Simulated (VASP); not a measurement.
# ZnO (P6_3mc) in VASP: settings compared

Aim: see how the results for ZnO move with the level of theory and the settings. Levels: PBE, r2SCAN. Tasks: single point.

Program: VASP 6.6.1. These are calculated values, not measurements. Logs are shortened: lines on timing, memory, paths and dates and some standing lists are left out, and cuts for length are marked.

### 1 The cell of the first run

The structure is hexagonal, space group P6_3mc (No. 186). The conventional cell has a = 3.249 Å, b = 3.249 Å, c = 5.206 Å, α = 90.00°, β = 90.00°, γ = 120.00°. Zn (site symmetry 3m) has 4 O at 1.97 to 1.98 Å within 2.6 Å. O (site symmetry 3m) has 4 Zn at 1.97 to 1.98 Å within 2.6 Å.

### 2 Single point, PBE

Input file INCAR:

```
PREC = Accurate
ENCUT = 600
EDIFF = 1E-6
ISMEAR = 0
SIGMA = 0.01
LREAL = F
LASPH = T
NELM = 120
ALGO = Normal
ISIF = 2
LWAVE = F
LCHARG = F
GGA = PE
NBANDS = 26
GGA_COMPAT = F
```

Input file KPOINTS:

```
Automatic mesh
0
Gamma
  6 6 2
```

Input file POSCAR:

```
ZnO
1.0
    3.2493080000      0.0000000000      0.0000000000
   -1.6246540000      2.8139830000      0.0000000000
    0.0000000000      0.0000000000      5.2057090000
Zn O
2 2
Direct
    0.3333333333      0.6666666667      0.5000000000
    0.6666666667      0.3333333333      0.0000000000
    0.6666666667      0.3333333333      0.3790100000
    0.3333333333      0.6666666667      0.8790100000
```

Potentials or basis: VASP PAW PBE potentials, release 64 (Zn, O).

The run is started by

```console
> cat potpaw_PBE.64/Zn/POTCAR potpaw_PBE.64/O/POTCAR > POTCAR
> mpirun -np 1 vasp_std > vasp.out
```

OUTCAR:

```text
PREC = Accurate
   ENCUT = 600
   EDIFF = 1E-6
   ISMEAR = 0
   LREAL = F
   LASPH = T
   NELM = 120
   ISIF = 2
   GGA = PE

 ion  position               nearest neighbor table
   1  0.333  0.667  0.500-   4 1.97   3 1.98   3 1.98   3 1.98
   2  0.667  0.333  0.000-   3 1.97   4 1.98   4 1.98   4 1.98
   3  0.667  0.333  0.379-   2 1.97   1 1.98   1 1.98   1 1.98
   4  0.333  0.667  0.879-   1 1.97   2 1.98   2 1.98   2 1.98

  LATTYP: Found a hexagonal cell.
 ALAT       =     3.2493080000
 C/A-ratio  =     1.6020977390

  Lattice vectors:

 A1 = (   3.2493080000,   0.0000000000,   0.0000000000)
 A2 = (  -1.6246540000,   2.8139830000,   0.0000000000)
 A3 = (   0.0000000000,   0.0000000000,   5.2057090000)

Analysis of symmetry for initial positions (statically):
=====================================================================
 Subroutine PRICEL returns:
 Original cell was already a primitive cell.

 Routine SETGRP: Setting up the symmetry group for a
 hexagonal supercell.

 Subroutine GETGRP returns: Found 12 space group operations
 (whereof  6 operations were pure point group operations)
 out of a pool of 24 trial point group operations.

The static configuration has the point symmetry C_3v.
 The point group associated with its full space group is C_6v.

Analysis of symmetry for dynamics (positions and initial velocities):
=====================================================================
 Subroutine PRICEL returns:
 Original cell was already a primitive cell.

 Routine SETGRP: Setting up the symmetry group for a
 hexagonal supercell.

 Subroutine GETGRP returns: Found 12 space group operations
 (whereof  6 operations were pure point group operations)
 out of a pool of 24 trial point group operations.

The dynamic configuration has the point symmetry C_3v.
 The point group associated with its full space group is C_6v.

 Subroutine INISYM returns: Found 12 space group operations
 (whereof  6 operations are pure point group operations),
 and found     1 'primitive' translations

----------------------------------------------------------------------------------------

                                     Primitive cell

  volume of cell :      47.5984

  direct lattice vectors                    reciprocal lattice vectors
     3.249308000  0.000000000  0.000000000     0.307757836  0.177684087  0.000000000
[... 77 lines left out ...]
   ENCUT  =  600.0 eV  44.10 Ry    6.64 a.u.   6.49  6.49 10.40*2*pi/ulx,y,z
   NELM   =    120;   NELMIN=  2; NELMDL= -5     # of ELM steps
   EDIFF  = 0.1E-05   stopping-criterion for ELM
   LREAL  =      F    real-space projection
   EDIFFG = 0.1E-04   stopping-criterion for IOM
   NSW    =      0    number of steps for IOM
   IBRION =     -1    ionic relax: 0-MD 1-quasi-New 2-CG
   NFREE  =      0    steps in history (QN), initial steepest desc. (CG)
   ISIF   =      2    stress and relaxation
   ISYM   =      2    0-nonsym 1-usesym 2-fastsym
   POTIM  = 0.5000    time-step for ionic-motion
   TEBEG  =    0.0;   TEEND  =   0.0 temperature during run
   PSTRESS=    0.0 pullay stress
   NELECT =      36.0000    total number of electrons
   NUPDOWN=      -1.0000    fix difference up-down
   EMIN   =  10.00;   EMAX   =-10.00  energy-range for DOS
   EFERMI =   0.00;   METHOD = LEGACY
   ISMEAR =     0;   SIGMA  =   0.01  broadening in eV -4-tet -1-fermi 0-gaus
   EFERMI_NEDOS =   21; number of points for ismear=-14 and -15
   IALGO  =     38    algorithm
   IMIX   =      4    mixing-type and parameters
     AMIX     =   0.40;   BMIX     =  1.00
     AMIX_MAG =   1.60;   BMIX_MAG =  1.00
  volume/ion in A,a.u.               =      11.90        80.30
  Fermi-wavevector in a.u.,A,eV,Ry     =   1.491574  2.818667 30.270162  2.224794
  Thomas-Fermi vector in A             =   2.604212
   LORBIT       =      0    0 simple, 1 ext, 2 COOP (PROOUT), +10 PAW based schemes
   GGA     = PE    functional components
   LHFCALC =     F    Hartree Fock is set to
   AEXX    =    0.0000 exact exchange contribution
   IVDW    =     0    specifies the selected vdW correction
   LEPSILON=     F    determine dielectric tensor
   LRPA    =     F    only Hartree local field effects (RPA)
 non-spin polarized calculation
 Gauss-broadening in eV      SIGMA  =   0.01
  energy-cutoff  :      600.00
  volume of cell :       47.60
 maximum number of plane-waves:      1616
 NGX is ok and might be reduce to    28

 number of electron      36.0000008 magnetization

 Free energy of the ion-electron system (eV)
  ---------------------------------------------------
  ext. energy  EPLUGINS =         0.00000000
  ---------------------------------------------------
  free energy    TOTEN  =       -17.82078239 eV

  energy without entropy =      -17.82078239  energy(sigma->0) =      -17.82078239

 E-fermi :   1.3000     XC(G=0): -10.9101

 val. band max:        1.2014669936   @ k =   0.0000   0.0000   0.0000
 cond. band min:       1.9916807630   @ k =   0.0000   0.0000   0.0000
 fundamental gap:      0.7902137694
 Fermi energy:         1.2999572497

 k-point     1 :       0.0000    0.0000    0.0000
  band No.  band energies     occupation
      1     -16.8854      2.00000
      2     -16.1539      2.00000
      3      -4.4876      2.00000
      4      -4.4876      2.00000
      5      -4.4471      2.00000
      6      -4.4235      2.00000
[... 395 lines left out ...]
     25      16.9426      0.00000
     26      16.9426      0.00000

------------------------ aborting loop because EDIFF is reached ----------------------------------------

  FORCE on cell =-STRESS in cart. coord.  units (eV):
  Direction    XX          YY          ZZ          XY          YZ          ZX
  --------------------------------------------------------------------------------------
  -------------------------------------------------------------------------------------
  Total        1.5573735      1.5573732      2.0401231      0.0000000      0.0000000      0.0000000
  in kB       52.4217037     52.4216935     68.6712136      0.0000000      0.0000000      0.0000000
  external PRESSURE =      57.8382036 kB  Pullay stress =       0.0000000 kB

 VOLUME and BASIS-vectors are now :
 -----------------------------------------------------------------------------
  energy-cutoff  :      600.00
  volume of cell :       47.60
      direct lattice vectors                 reciprocal lattice vectors
     3.249308000  0.000000000  0.000000000     0.307757836  0.177684087  0.000000000
    -1.624654000  2.813983000  0.000000000     0.000000000  0.355368174  0.000000000
     0.000000000  0.000000000  5.205709000     0.000000000  0.000000000  0.192096792

 POSITION                                       TOTAL-FORCE (eV/Angst)
 -----------------------------------------------------------------------------------
     -0.00000      1.87599      2.60285        -0.000000      0.000000     -0.075437
      1.62465      0.93799      0.00000         0.000000      0.000000     -0.075437
      1.62465      0.93799      1.97302        -0.000000     -0.000000      0.075437
     -0.00000      1.87599      4.57587         0.000000      0.000000      0.075437
 -----------------------------------------------------------------------------------
    total drift:                                0.000000      0.000000     -0.001352

  FREE ENERGIE OF THE ION-ELECTRON SYSTEM (eV)
  ---------------------------------------------------
  free  energy   TOTEN  =       -17.8207823928 eV

  energy  without entropy=      -17.8207823928  energy(sigma->0) =      -17.82078239
```

Wall time 20 s (1 thread of Intel Xeon 8481C, shared host); peak memory 0.17 GiB.

Results:

```yaml
Free_energy: -17.8208 eV
Pressure: 5.8 GPa
Largest_force: 0.075 eV/Å
Band_gap_on_the_k_mesh: 0.79 eV
```

Forces on the atoms (eV/Å):
```
Zn   0.000  0.000 -0.075
Zn   0.000  0.000 -0.075
O    0.000  0.000  0.075
O    0.000  0.000  0.075
```

Caveat: the k points lie up to 0.60 Å⁻¹ apart; semilocal functionals underestimate gaps, and a narrow one can read as zero.

### 3 Single point, r2SCAN

POSCAR is that of step 2.

Input file INCAR.step1:

```
ALGO     = Normal         # electronic algorithm
EDIFF    = 1E-5           # SCF threshold, eV
ENCUT    = 660            # plane-wave cutoff, eV
GGA      = PE             # functional
GGA_COMPAT= F            
ISMEAR   = 0              # smearing method
LASPH    = T              # aspherical terms in the spheres
LCHARG   = F              # write CHGCAR
LREAL    = F              # projectors in reciprocal space
LWAVE    = T              # write WAVECAR
NBANDS   = 26             # bands
NELM     = 120            # most SCF steps
PREC     = Accurate       # precision mode
SIGMA    = 0.01           # smearing width, eV
```

Input file INCAR.step2:

```
ALGO     = Normal         # electronic algorithm
EDIFF    = 1E-6           # SCF threshold, eV
ENCUT    = 660            # plane-wave cutoff, eV
GGA_COMPAT= F            
ISIF     = 2              # what is computed and relaxed
ISMEAR   = 0              # smearing method
ISTART   = 1            
LASPH    = T              # aspherical terms in the spheres
LCHARG   = T              # write CHGCAR
LELF     = T              # ELF
LMIXTAU  = T            
LREAL    = F              # projectors in reciprocal space
LVHAR    = T            
LWAVE    = F              # write WAVECAR
METAGGA  = R2SCAN         # meta-GGA
NBANDS   = 26             # bands
NELM     = 120            # most SCF steps
PREC     = Accurate       # precision mode
SIGMA    = 0.01           # smearing width, eV
```

Input file KPOINTS:

```
k-points
0
Gamma
  6 6 2
```

Potentials or basis: VASP PAW PBE potentials, release 64 (Zn, O).

The run is started by

```console
> cat potpaw_PBE.64/Zn/POTCAR potpaw_PBE.64/O/POTCAR > POTCAR
> cp INCAR.step1 INCAR
> mpirun -np 1 vasp_std > vasp.out
> cp INCAR.step2 INCAR
> mpirun -np 1 vasp_std > vasp.out
```

OUTCAR:

```text
EDIFF = 1E-6
   ENCUT = 660
   ISIF = 2
   ISMEAR = 0
   ISTART = 1
   LASPH = T
   LREAL = F
   METAGGA = R2SCAN
   NELM = 120
   PREC = Accurate

 ion  position               nearest neighbor table
   1  0.333  0.667  0.500-   4 1.97   3 1.98   3 1.98   3 1.98
   2  0.667  0.333  0.000-   3 1.97   4 1.98   4 1.98   4 1.98
   3  0.667  0.333  0.379-   2 1.97   1 1.98   1 1.98   1 1.98
   4  0.333  0.667  0.879-   1 1.97   2 1.98   2 1.98   2 1.98

  LATTYP: Found a hexagonal cell.
 ALAT       =     3.2493080000
 C/A-ratio  =     1.6020977390

  Lattice vectors:

 A1 = (   3.2493080000,   0.0000000000,   0.0000000000)
 A2 = (  -1.6246540000,   2.8139830000,   0.0000000000)
 A3 = (   0.0000000000,   0.0000000000,   5.2057090000)

Analysis of symmetry for initial positions (statically):
=====================================================================
 Subroutine PRICEL returns:
 Original cell was already a primitive cell.

 Routine SETGRP: Setting up the symmetry group for a
 hexagonal supercell.

 Subroutine GETGRP returns: Found 12 space group operations
 (whereof  6 operations were pure point group operations)
 out of a pool of 24 trial point group operations.

The static configuration has the point symmetry C_3v.
 The point group associated with its full space group is C_6v.

Analysis of symmetry for dynamics (positions and initial velocities):
=====================================================================
 Subroutine PRICEL returns:
 Original cell was already a primitive cell.

 Routine SETGRP: Setting up the symmetry group for a
 hexagonal supercell.

 Subroutine GETGRP returns: Found 12 space group operations
 (whereof  6 operations were pure point group operations)
 out of a pool of 24 trial point group operations.

The dynamic configuration has the point symmetry C_3v.
 The point group associated with its full space group is C_6v.

 Subroutine INISYM returns: Found 12 space group operations
 (whereof  6 operations are pure point group operations),
 and found     1 'primitive' translations

----------------------------------------------------------------------------------------

                                     Primitive cell

  volume of cell :      47.5984

  direct lattice vectors                    reciprocal lattice vectors
     3.249308000  0.000000000  0.000000000     0.307757836  0.177684087  0.000000000
    -1.624654000  2.813983000  0.000000000     0.000000000  0.355368174  0.000000000
     0.000000000  0.000000000  5.205709000     0.000000000  0.000000000  0.192096792

  length of vectors
     3.249308000  3.249307764  5.205709000     0.355368148  0.355368174  0.192096792

  position of ions in fractional coordinates (direct lattice)
     0.333333333  0.666666667  0.500000000
     0.666666667  0.333333333  0.000000000
     0.666666667  0.333333333  0.379010000
     0.333333333  0.666666667  0.879010000

  ion indices of the primitive-cell ions
   primitive index   ion index
                 1           1
                 2           2
                 3           3
                 4           4

[... 25 lines left out ...]

 Following reciprocal coordinates:
            Coordinates               Weight
  0.000000  0.000000  0.000000      1.000000
  0.166667  0.000000  0.000000      6.000000
  0.333333  0.000000  0.000000      6.000000
  0.500000  0.000000  0.000000      3.000000
  0.166667  0.166667  0.000000      6.000000
  0.333333  0.166667  0.000000     12.000000
  0.333333  0.333333  0.000000      2.000000
  0.000000  0.000000  0.500000      1.000000
  0.166667  0.000000  0.500000      6.000000
  0.333333  0.000000  0.500000      6.000000
  0.500000  0.000000  0.500000      3.000000
  0.166667  0.166667  0.500000      6.000000
  0.333333  0.166667  0.500000     12.000000
  0.333333  0.333333  0.500000      2.000000
   k-points           NKPTS =     14   k-points in BZ     NKDIM =     14   number of bands    NBANDS=     26
   number of dos      NEDOS =    301   number of ions     NIONS =      4
   total plane-waves  NPLWV =  37632
   dimension x,y,z NGX =    28 NGY =   28 NGZ =   48
   dimension x,y,z NGXF=    56 NGYF=   56 NGZF=   96
   ions per type =               2   2
   NGX,Y,Z   is equivalent  to a cutoff of  14.33, 14.33, 15.33 a.u.
   NGXF,Y,Z  is equivalent  to a cutoff of  28.65, 28.65, 30.66 a.u.
 SYSTEM =  unknown system
   PREC   = accura    normal or accurate (medium, high low for compatibility)
   ISTART =      1    job   : 0-new  1-cont  2-samecut
   ICHARG =      0    charge: 1-file 2-atom 10-const
   ISPIN  =      1    spin polarized calculation?
   LNONCOLLINEAR =      F non collinear calculations
   LSORBIT =      F    spin-orbit coupling
   LASPH  =      T    aspherical Exc in radial PAW
   ENCUT  =  660.0 eV  48.51 Ry    6.96 a.u.   6.81  6.81 10.90*2*pi/ulx,y,z
   NELM   =    120;   NELMIN=  2; NELMDL=  0     # of ELM steps
   EDIFF  = 0.1E-05   stopping-criterion for ELM
   LREAL  =      F    real-space projection
   EDIFFG = 0.1E-04   stopping-criterion for IOM
   NSW    =      0    number of steps for IOM
   IBRION =     -1    ionic relax: 0-MD 1-quasi-New 2-CG
   NFREE  =      0    steps in history (QN), initial steepest desc. (CG)
   ISIF   =      2    stress and relaxation
   ISYM   =      2    0-nonsym 1-usesym 2-fastsym
   POTIM  = 0.5000    time-step for ionic-motion
   TEBEG  =    0.0;   TEEND  =   0.0 temperature during run
   PSTRESS=    0.0 pullay stress
   NELECT =      36.0000    total number of electrons
   NUPDOWN=      -1.0000    fix difference up-down
   EMIN   =  10.00;   EMAX   =-10.00  energy-range for DOS
   EFERMI =   0.00;   METHOD = LEGACY
   ISMEAR =     0;   SIGMA  =   0.01  broadening in eV -4-tet -1-fermi 0-gaus
   EFERMI_NEDOS =   21; number of points for ismear=-14 and -15
   IALGO  =     38    algorithm
   IMIX   =      4    mixing-type and parameters
     AMIX     =   0.40;   BMIX     =  1.00
     AMIX_MAG =   1.60;   BMIX_MAG =  1.00
  volume/ion in A,a.u.               =      11.90        80.30
  Fermi-wavevector in a.u.,A,eV,Ry     =   1.491574  2.818667 30.270162  2.224794
  Thomas-Fermi vector in A             =   2.604212
   LORBIT       =      0    0 simple, 1 ext, 2 COOP (PROOUT), +10 PAW based schemes
   METAGGA = R2SCAN    functional components
   LHFCALC =     F    Hartree Fock is set to
   AEXX    =    0.0000 exact exchange contribution
   IVDW    =     0    specifies the selected vdW correction
   LEPSILON=     F    determine dielectric tensor
   LRPA    =     F    only Hartree local field effects (RPA)
 non-spin polarized calculation
 Gauss-broadening in eV      SIGMA  =   0.01
  energy-cutoff  :      660.00
  volume of cell :       47.60
 maximum number of plane-waves:      1854
 NGX is ok and might be reduce to    28

 number of electron      36.0000000 magnetization

 Free energy of the ion-electron system (eV)
  ---------------------------------------------------
  ext. energy  EPLUGINS =         0.00000000
  ---------------------------------------------------
  free energy    TOTEN  =       -36.32471865 eV

  energy without entropy =      -36.32471865  energy(sigma->0) =      -36.32471865

 E-fermi :   0.9604     XC(G=0): -11.6599

 val. band max:        0.8404484410   @ k =   0.0000   0.0000   0.0000
 cond. band min:       2.0730074066   @ k =   0.0000   0.0000   0.0000
 fundamental gap:      1.2325589656
 Fermi energy:         0.9603879259

 k-point     1 :       0.0000    0.0000    0.0000
  band No.  band energies     occupation
      1     -18.2321      2.00000
      2     -17.5384      2.00000
      3      -4.9665      2.00000
      4      -4.9665      2.00000
      5      -4.9243      2.00000
      6      -4.8355      2.00000
[... 395 lines left out ...]
     25      17.2275      0.00000
     26      17.2275      0.00000

------------------------ aborting loop because EDIFF is reached ----------------------------------------

  FORCE on cell =-STRESS in cart. coord.  units (eV):
  Direction    XX          YY          ZZ          XY          YZ          ZX
  --------------------------------------------------------------------------------------
  -------------------------------------------------------------------------------------
  Total       -0.2955148     -0.2955147      0.1276137      0.0000000      0.0000000     -0.0000000
  in kB       -9.9471247     -9.9471228      4.2955201      0.0000000      0.0000000     -0.0000000
  external PRESSURE =      -5.1995758 kB  Pullay stress =       0.0000000 kB

 VOLUME and BASIS-vectors are now :
 -----------------------------------------------------------------------------
  energy-cutoff  :      660.00
  volume of cell :       47.60
      direct lattice vectors                 reciprocal lattice vectors
     3.249308000  0.000000000  0.000000000     0.307757836  0.177684087  0.000000000
    -1.624654000  2.813983000  0.000000000     0.000000000  0.355368174  0.000000000
     0.000000000  0.000000000  5.205709000     0.000000000  0.000000000  0.192096792

 POSITION                                       TOTAL-FORCE (eV/Angst)
 -----------------------------------------------------------------------------------
     -0.00000      1.87599      2.60285         0.000000     -0.000000     -0.075650
      1.62465      0.93799      0.00000        -0.000000     -0.000000     -0.075650
      1.62465      0.93799      1.97302         0.000000      0.000000      0.075650
     -0.00000      1.87599      4.57587        -0.000000      0.000000      0.075650
 -----------------------------------------------------------------------------------
    total drift:                                0.000000      0.000000      0.008081

  FREE ENERGIE OF THE ION-ELECTRON SYSTEM (eV)
  ---------------------------------------------------
  free  energy   TOTEN  =       -36.3247186501 eV

  energy  without entropy=      -36.3247186501  energy(sigma->0) =      -36.32471865
```

Run time: 95 s. Hardware: 1 thread of Intel Xeon 8481C, shared host; peak memory 0.2 GiB.

Results:

| Quantity | Value |
| --- | --- |
| Free energy | -36.3247 eV |
| Pressure | -0.5 GPa |
| Largest force | 0.076 eV/Å |
| Band gap on the k mesh | 1.23 eV |

Forces on the atoms (eV/Å):
```
Zn   0.000  0.000 -0.076
Zn   0.000  0.000 -0.076
O    0.000  0.000  0.076
O    0.000  0.000  0.076
```

Caveat: the k points lie up to 0.60 Å⁻¹ apart; the PAW data sets were made with another functional, which shifts forces and pressure a little.
